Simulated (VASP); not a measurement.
A run of VASP 6.6.1:

POSCAR

```
SrO
1.0
   -0.0869525121      2.5703365835      2.5703365835
    2.5703365835     -0.0869525121      2.5703365835
    2.5703365835      2.5703365835     -0.0869525121
Sr O
1 1
Direct
    0.0000000000      0.0000000000      0.0000000000
    0.5000000000      0.5000000000      0.5000000000
```

INCAR.step1

```
SYSTEM = SrO
PREC = Accurate ; ENCUT = 520
ISMEAR = 0 ; SIGMA = 0.01
LREAL = .FALSE. ; LASPH = .TRUE.
NELM = 150 ; MAGMOM = 0 0 0 0 0 0
LSORBIT = .TRUE. ; GGA_COMPAT = .FALSE.
NBANDS = 28 ; GGA = PE
ALGO = Normal ; EDIFF = 1E-4
LWAVE = .TRUE. ; LCHARG = .FALSE.
```

INCAR.step2

```
SYSTEM = SrO
PREC = Accurate ; ENCUT = 520
EDIFF = 1E-6 ; ISMEAR = 0
SIGMA = 0.01 ; LREAL = .FALSE.
LASPH = .TRUE. ; NELM = 150
ALGO = Normal ; ISIF = 2
LWAVE = .FALSE. ; LCHARG = .FALSE.
MAGMOM = 0 0 0 0 0 0 ; LORBIT = 11
LSORBIT = .TRUE. ; GGA_COMPAT = .FALSE.
LORBMOM = .TRUE. ; METAGGA = R2SCAN
LMIXTAU = .TRUE. ; NBANDS = 28
ISTART = 1
```

File KPOINTS:

```
regular mesh
0
G
  8 8 8
  0 0 0
```

Potentials or basis: VASP PAW PBE potentials, release 64 (Sr_sv, O).

Launch:

```console
$ cat potpaw_PBE.64/Sr_sv/POTCAR potpaw_PBE.64/O/POTCAR > POTCAR
$ cp INCAR.step1 INCAR
$ mpirun -np 1 vasp_ncl > vasp.out
$ cp INCAR.step2 INCAR
$ mpirun -np 1 vasp_ncl > vasp.out
```

Hardware: 1 thread of Intel(R) Xeon(R) 6975P-C (Granite Rapids), on a shared host.

Problem. Estimate the wall time of this run.

Solution. It took 6.8 min on 1 thread of Intel(R) Xeon(R) 6975P-C (Granite Rapids), on a shared host, peak memory 0.34 GiB. Counts: k points 65.
